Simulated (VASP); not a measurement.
# Pd in VASP: a series of runs

The runs below take Pd through relaxation of the atoms, with LDA.

Everything below comes from runs of VASP 6.6.1. Logs are shortened: lines on timing, memory, paths and dates and some standing lists are left out, and cuts for length are marked.

## Step 1: The cell of the first run

The cell holds a slab with vacuum, 8 atoms: a = 3.839 Å, b = 3.839 Å, c = 22.758 Å, α = 90.00°, β = 90.00°, γ = 90.00°.

## Step 2: Relaxation of the atoms, LDA

INCAR reads:

```
PREC = Accurate
ENCUT = 520
EDIFF = 1E-6
ISMEAR = 0
SIGMA = 0.1
LREAL = F
LASPH = T
NELM = 100
ALGO = Normal
ISIF = 2
LWAVE = F
LCHARG = F
LDIPOL = T
IDIPOL = 3
DIPOL = 0.5 0.5 0.500
IBRION = 2
NSW = 90
EDIFFG = -0.03
KPAR = 2
```

KPOINTS reads:

```
regular mesh
0
Gamma
  8 8 1
```

POSCAR reads:

```
Pd
1.0
    3.8389498098      0.0000000000      0.0000000000
    0.0000000000      3.8389498098      0.0000000000
    0.0000000000      0.0000000000     22.7584247147
Pd
8
Selective dynamics
Direct
    0.0000000000      0.5000000000      0.3734880646  F F F
    0.5000000000      0.0000000000      0.3734880646  F F F
    0.5000000000      0.5000000000      0.4578293549  F F F
    0.0000000000      0.0000000000      0.4578293549  F F F
    0.0000000000      0.5000000000      0.5421706451  T T T
    0.5000000000      0.0000000000      0.5421706451  T T T
    0.5000000000      0.5000000000      0.6265119354  T T T
    0.0000000000      0.0000000000      0.6265119354  T T T
```

Potentials or basis: VASP PAW LDA potentials, release 64 (Pd).

Run with:

```sh
$ cat potpaw_LDA.64/Pd/POTCAR > POTCAR
$ mpirun -np 2 vasp_std > vasp.out
```

OUTCAR:

```text
PREC = Accurate
   ENCUT = 520
   EDIFF = 1E-6
   ISMEAR = 0
   LREAL = F
   LASPH = T
   NELM = 100
   ISIF = 2
   IBRION = 2
   NSW = 90
   EDIFFG = -0.03

 ion  position               nearest neighbor table
   1  0.000  0.500  0.373-   2 2.71   2 2.71   2 2.71   2 2.71   4 2.71   4 2.71   3 2.71   3 2.71

   2  0.500  0.000  0.373-   1 2.71   1 2.71   1 2.71   1 2.71   3 2.71   4 2.71   4 2.71   3 2.71

   3  0.500  0.500  0.458-   5 2.71   6 2.71   6 2.71   5 2.71   4 2.71   4 2.71   4 2.71   4 2.71
                             1 2.71   2 2.71   2 2.71   1 2.71
   4  0.000  0.000  0.458-   5 2.71   6 2.71   5 2.71   6 2.71   3 2.71   3 2.71   3 2.71   3 2.71
                             2 2.71   1 2.71   2 2.71   1 2.71
   5  0.000  0.500  0.542-   3 2.71   4 2.71   4 2.71   3 2.71   6 2.71   6 2.71   6 2.71   6 2.71
                             7 2.71   8 2.71   7 2.71   8 2.71
   6  0.500  0.000  0.542-   3 2.71   4 2.71   3 2.71   4 2.71   5 2.71   5 2.71   5 2.71   5 2.71
                             7 2.71   8 2.71   8 2.71   7 2.71
   7  0.500  0.500  0.627-   8 2.71   8 2.71   8 2.71   8 2.71   6 2.71   5 2.71   5 2.71   6 2.71
[... 9 lines left out ...]
 A1 = (   3.8389498098,   0.0000000000,   0.0000000000)
 A2 = (   0.0000000000,   3.8389498098,   0.0000000000)
 A3 = (   0.0000000000,   0.0000000000,  22.7584247147)

Analysis of symmetry for initial positions (statically):
=====================================================================
 Subroutine PRICEL returns following result:

  LATTYP: Found a simple tetragonal cell.
 ALAT       =     2.7145474431
 C/A-ratio  =     8.3838743626
[... 12 lines left out ...]
 Subroutine GETGRP returns: Found 16 space group operations
 (whereof  8 operations were pure point group operations)
 out of a pool of 16 trial point group operations.

The static configuration has the point symmetry C_4v.
 The point group associated with its full space group is D_4h.

Analysis of symmetry for dynamics (positions and initial velocities):
=====================================================================
 Subroutine PRICEL returns following result:

  LATTYP: Found a simple tetragonal cell.
 ALAT       =     2.7145474431
 C/A-ratio  =     8.3838743626
[... 12 lines left out ...]
 Subroutine GETGRP returns: Found 16 space group operations
 (whereof  8 operations were pure point group operations)
 out of a pool of 16 trial point group operations.

The dynamic configuration has the point symmetry C_4v.
 The point group associated with its full space group is D_4h.

Analysis of constrained symmetry for selective dynamics:
=====================================================================
 Subroutine PRICEL returns following result:

  LATTYP: Found a simple tetragonal cell.
 ALAT       =     2.7145474431
 C/A-ratio  =     8.3838743626
[... 12 lines left out ...]
 Subroutine GETGRP returns: Found  8 space group operations
 (whereof  8 operations were pure point group operations)
 out of a pool of 16 trial point group operations.

The constrained configuration has the point symmetry C_4v.

 Subroutine INISYM returns: Found  8 space group operations
 (whereof  8 operations are pure point group operations),
 and found     2 'primitive' translations

----------------------------------------------------------------------------------------

                                     Primitive cell

  volume of cell :     167.7015

  direct lattice vectors                    reciprocal lattice vectors
     1.919474905 -1.919474905  0.000000000     0.260487907 -0.260487907  0.000000000
     1.919474905  1.919474905  0.000000000     0.260487907  0.260487907  0.000000000
     0.000000000  0.000000000 22.758424715     0.000000000  0.000000000  0.043939772

  length of vectors
     2.714547443  2.714547443 22.758424715     0.368385531  0.368385531  0.043939772

  position of ions in fractional coordinates (direct lattice)
     0.500000000  0.500000000  0.373488065
     0.000000000  1.000000000  0.457829355
     0.500000000  0.500000000  0.542170645
     0.000000000  1.000000000  0.626511935

  ion indices of the primitive-cell ions
   primitive index   ion index
                 1           1
                 2           3
                 3           5
                 4           7

----------------------------------------------------------------------------------------

 KPOINTS: regular mesh

Automatic generation of k-mesh.
 Grid dimensions read from file:
 generate k-points for:    8    8    1

 Generating k-lattice:

  Cartesian coordinates                     Fractional coordinates (reciprocal lattice)
     0.032560988  0.000000000  0.000000000     0.125000000  0.000000000  0.000000000
     0.000000000  0.032560988  0.000000000     0.000000000  0.125000000  0.000000000
     0.000000000  0.000000000  0.043939772     0.000000000  0.000000000  1.000000000

  Length of vectors
     0.032560988  0.032560988  0.043939772

  Shift w.r.t. Gamma in fractional coordinates (k-lattice)
     0.000000000  0.000000000  0.000000000

 Subroutine IBZKPT returns following result:
 ===========================================

 Found     15 irreducible k-points:

 Following reciprocal coordinates:
            Coordinates               Weight
  0.000000  0.000000  0.000000      1.000000
  0.125000  0.000000  0.000000      4.000000
  0.250000  0.000000  0.000000      4.000000
  0.375000  0.000000  0.000000      4.000000
  0.500000  0.000000  0.000000      2.000000
  0.125000  0.125000  0.000000      4.000000
  0.250000  0.125000  0.000000      8.000000
  0.375000  0.125000  0.000000      8.000000
  0.500000  0.125000  0.000000      4.000000
  0.250000  0.250000  0.000000      4.000000
  0.375000  0.250000  0.000000      8.000000
  0.500000  0.250000  0.000000      4.000000
  0.375000  0.375000  0.000000      4.000000
  0.500000  0.375000  0.000000      4.000000
  0.500000  0.500000  0.000000      1.000000
   k-points           NKPTS =     15   k-points in BZ     NKDIM =     15   number of bands    NBANDS=     48
   number of dos      NEDOS =    301   number of ions     NIONS =      8
   total plane-waves  NPLWV = 162000
   dimension x,y,z NGX =    30 NGY =   30 NGZ =  180
   dimension x,y,z NGXF=    60 NGYF=   60 NGZF=  360
   ions per type =               8
   NGX,Y,Z   is equivalent  to a cutoff of  12.99, 12.99, 13.15 a.u.
   NGXF,Y,Z  is equivalent  to a cutoff of  25.98, 25.98, 26.30 a.u.
 SYSTEM =  unknown system
   PREC   = accura    normal or accurate (medium, high low for compatibility)
   ISTART =      0    job   : 0-new  1-cont  2-samecut
   ICHARG =      2    charge: 1-file 2-atom 10-const
   ISPIN  =      1    spin polarized calculation?
   LNONCOLLINEAR =      F non collinear calculations
   LSORBIT =      F    spin-orbit coupling
   LASPH  =      T    aspherical Exc in radial PAW
   ENCUT  =  520.0 eV  38.22 Ry    6.18 a.u.   7.14  7.14 42.32*2*pi/ulx,y,z
   NELM   =    100;   NELMIN=  2; NELMDL= -5     # of ELM steps
   EDIFF  = 0.1E-05   stopping-criterion for ELM
   LREAL  =      F    real-space projection
   EDIFFG = -.3E-01   stopping-criterion for IOM
   NSW    =     90    number of steps for IOM
   IBRION =      2    ionic relax: 0-MD 1-quasi-New 2-CG
   NFREE  =      1    steps in history (QN), initial steepest desc. (CG)
   ISIF   =      2    stress and relaxation
   ISYM   =      2    0-nonsym 1-usesym 2-fastsym
   POTIM  = 0.5000    time-step for ionic-motion
   TEBEG  =    0.0;   TEEND  =   0.0 temperature during run
   PSTRESS=    0.0 pullay stress
   NELECT =      80.0000    total number of electrons
   NUPDOWN=      -1.0000    fix difference up-down
   EMIN   =  10.00;   EMAX   =-10.00  energy-range for DOS
   EFERMI =   0.00;   METHOD = LEGACY
   ISMEAR =     0;   SIGMA  =   0.10  broadening in eV -4-tet -1-fermi 0-gaus
   EFERMI_NEDOS =   21; number of points for ismear=-14 and -15
   IALGO  =     38    algorithm
   IMIX   =      4    mixing-type and parameters
     AMIX     =   0.40;   BMIX     =  1.00
     AMIX_MAG =   1.60;   BMIX_MAG =  1.00
  volume/ion in A,a.u.               =      41.93       282.93
  Fermi-wavevector in a.u.,A,eV,Ry     =   1.015272  1.918586 14.024580  1.030778
  Thomas-Fermi vector in A             =   2.148548
   LORBIT       =      0    0 simple, 1 ext, 2 COOP (PROOUT), +10 PAW based schemes
   GGA     = CA    functional components
   LHFCALC =     F    Hartree Fock is set to
   AEXX    =    0.0000 exact exchange contribution
   IVDW    =     0    specifies the selected vdW correction
   LEPSILON=     F    determine dielectric tensor
   LRPA    =     F    only Hartree local field effects (RPA)
 conjugate gradient relaxation of ions
 non-spin polarized calculation
 Gauss-broadening in eV      SIGMA  =   0.10
  energy-cutoff  :      520.00
  volume of cell :      335.40
 maximum number of plane-waves:      9068
 NGX is ok and might be reduce to    30

--------------------------------------- Ionic step        1  -------------------------------------------

 number of electron      80.0000003 magnetization

 dipolmoment           0.000000      0.000000      0.000000 electrons x Angstroem

 Free energy of the ion-electron system (eV)
  ---------------------------------------------------
  ext. energy  EPLUGINS =         0.00000000
  ---------------------------------------------------
  free energy    TOTEN  =       -48.08507206 eV

  energy without entropy =      -47.97461343  energy(sigma->0) =      -48.02984275

------------------------ aborting loop because EDIFF is reached ----------------------------------------

  FORCE on cell =-STRESS in cart. coord.  units (eV):
  Direction    XX          YY          ZZ          XY          YZ          ZX
  --------------------------------------------------------------------------------------
  -------------------------------------------------------------------------------------
  Total       -6.3451871     -6.3451871     -1.9591435      0.0000000      0.0000000     -0.0000000
  in kB      -30.3101406    -30.3101406     -9.3585758      0.0000000      0.0000000     -0.0000000
  external PRESSURE =     -23.3262856 kB  Pullay stress =       0.0000000 kB
[... 155 lines left out ...]
--------------------------------------- Ionic step        5  -------------------------------------------

 number of electron      79.9999991 magnetization

 dipolmoment           0.000000      0.000000     -0.000592 electrons x Angstroem

 Free energy of the ion-electron system (eV)
  ---------------------------------------------------
  ext. energy  EPLUGINS =         0.00000000
  ---------------------------------------------------
  free energy    TOTEN  =       -48.09288125 eV

  energy without entropy =      -47.98500003  energy(sigma->0) =      -48.03894064

 E-fermi :  -0.2059     XC(G=0):  -5.4970

 val. band max:       -0.2355375846   @ k =   0.3750   0.1250   0.0000
 cond. band min:      -0.2038966250   @ k =   0.2500   0.2500   0.0000
 fundamental gap:      0.0316409596
 Fermi energy:        -0.2058706548

 k-point     1 :       0.0000    0.0000    0.0000
  band No.  band energies     occupation
      1      -7.1304      2.00000
      2      -5.8092      2.00000
      3      -5.5985      2.00000
      4      -5.5721      2.00000
      5      -5.4460      2.00000
      6      -5.3898      2.00000
[... 754 lines left out ...]
     47       2.1838      0.00000
     48       2.1838      0.00000

------------------------ aborting loop because EDIFF is reached ----------------------------------------

 vacuum level on the upper side and lower side of the slab       (xc-potential included)        -0.013        -0.028

  FORCE on cell =-STRESS in cart. coord.  units (eV):
  Direction    XX          YY          ZZ          XY          YZ          ZX
  --------------------------------------------------------------------------------------
  -------------------------------------------------------------------------------------
  Total       -5.6932008     -5.6932008     -1.1627663      0.0000000      0.0000000      0.0000000
  in kB      -27.1956858    -27.1956858     -5.5543845      0.0000000      0.0000000      0.0000000
  external PRESSURE =     -19.9819187 kB  Pullay stress =       0.0000000 kB
[... 23 lines left out ...]
  FREE ENERGIE OF THE ION-ELECTRON SYSTEM (eV)
  ---------------------------------------------------
  free  energy   TOTEN  =       -48.0928812518 eV

  energy  without entropy=      -47.9850000310  energy(sigma->0) =      -48.03894064

 reached required accuracy - stopping structural energy minimisation

 vacuum level on the upper side and lower side of the slab         5.356         5.346
```

It took 18 min on 2 MPI ranks of Intel Xeon Platinum 8488C (Sapphire Rapids), shared host; peak memory 0.41 GiB.

What came out:

```yaml
Free_energy: -48.0929 eV
Energy_gained_by_relaxing: 1.0 meV/atom
Ionic_steps: 5
Band_gap_on_the_k_mesh: zero (bands 40 and 41 overlap by 0.37 eV)
```

The path:
| step | energy change (eV) | largest force on free atoms (eV/Å) | pressure (GPa) |
| --- | --- | --- | --- |
| 1 | 0.0000 | 0.2054 | -2.33 |
| 2 | -0.0039 | 0.1162 | -2.24 |
| 3 | -0.0048 | 0.0802 | -2.17 |
| 4 | -0.0058 | 0.0669 | -2.13 |
| 5 | -0.0078 | 0.0284 | -2.00 |

Final structure:
```cif
data_structure
_symmetry_space_group_name_H-M 'P 1'
_symmetry_Int_Tables_number 1
_cell_length_a 3.8389
_cell_length_b 3.8389
_cell_length_c 22.7584
_cell_angle_alpha 90.000
_cell_angle_beta 90.000
_cell_angle_gamma 90.000
_cell_volume 335.40
loop_
_atom_site_label
_atom_site_type_symbol
_atom_site_fract_x
_atom_site_fract_y
_atom_site_fract_z
_atom_site_occupancy
Pd1 Pd 0.00000 0.50000 0.37349 1
Pd2 Pd 0.50000 0.00000 0.37349 1
Pd3 Pd 0.50000 0.50000 0.45783 1
Pd4 Pd 0.00000 0.00000 0.45783 1
Pd5 Pd 0.00000 0.50000 0.54198 1
Pd6 Pd 0.50000 0.00000 0.54198 1
Pd7 Pd 0.50000 0.50000 0.62498 1
Pd8 Pd 0.00000 0.00000 0.62498 1
```

## Step 3: Relaxation of the atoms, LDA

INCAR reads:

```
PREC     = Accurate       # precision mode
ENCUT    = 520            # plane-wave cutoff, eV
EDIFF    = 1E-6           # SCF threshold, eV
ISMEAR   = 0              # smearing method
SIGMA    = 0.1            # smearing width, eV
LREAL    = F              # projectors in reciprocal space
LASPH    = T              # aspherical terms in the spheres
NELM     = 80             # most SCF steps
ALGO     = Normal         # electronic algorithm
ISIF     = 2              # what is computed and relaxed
LWAVE    = F              # write WAVECAR
LCHARG   = F              # write CHGCAR
LDIPOL   = T            
IDIPOL   = 3            
DIPOL    = 0.5 0.5 0.500
GGA      = CA             # functional
IBRION   = 2              # ionic algorithm
NSW      = 90             # ionic steps
EDIFFG   = -0.03          # ionic threshold
```

KPOINTS reads:

```
Automatic mesh
0
Gamma
  11 11 1
```

POSCAR reads:

```
Pd
1.0
    2.7145474424      0.0000000000      0.0000000000
    0.0000000000      2.7145474424      0.0000000000
    0.0000000000      0.0000000000     22.7584247130
Pd
4
Selective dynamics
Direct
    0.5000000000      0.5000000000      0.3734880646  F F F
    0.0000000000      0.0000000000      0.4578293549  F F F
    0.5000000000      0.5000000000      0.5421706451  T T T
    0.0000000000      0.0000000000      0.6265119354  T T T
```

Potentials or basis: VASP PAW LDA potentials, release 64 (Pd).

Run with:

```sh
$ cat potpaw_LDA.64/Pd/POTCAR > POTCAR
$ mpirun -np 1 vasp_std > vasp.out
```

It took 3.2 min on 1 thread of Intel Xeon Platinum 8488C (Sapphire Rapids), shared host; peak memory 0.24 GiB.

Results (log left out):

| Item | Value |
| --- | --- |
| Free energy | -24.0399 eV |
| Energy gained by relaxing | 0.8 meV/atom |
| Ionic steps | 6 |
| Band gap on the k mesh | zero (bands 20 and 21 overlap by 0.81 eV) |

Step by step:
```csv
step,energy change (eV),largest force on free atoms (eV/Å),pressure (GPa)
1,0.0000,0.1972,-2.29
2,-0.0021,0.1000,-2.20
3,-0.0024,0.0514,-2.15
4,-0.0024,0.0573,-2.15
5,-0.0027,0.0498,-2.12
6,-0.0032,0.0272,-2.02
```

Final structure:
```
Pd
1.0
     2.71455    0.00000    0.00000
     0.00000    2.71455    0.00000
     0.00000    0.00000   22.75842
Pd
4
Direct
  0.50000 0.50000 0.37349
  0.00000 0.00000 0.45783
  0.50000 0.50000 0.54226
  0.00000 0.00000 0.62527
```

Levels at points of the mesh, in eV from the Fermi level:
```tsv
k point	band 16	band 17	band 18	band 19	band 20	band 21	band 22	band 23	band 24
(0.00, 0.00, 0.00)	-1.09	-0.67	-0.60	-0.60	-0.15	0.02	0.13	0.13	1.06
```

The gap in the log of VASP goes by the Fermi energy; the results here count the filled bands.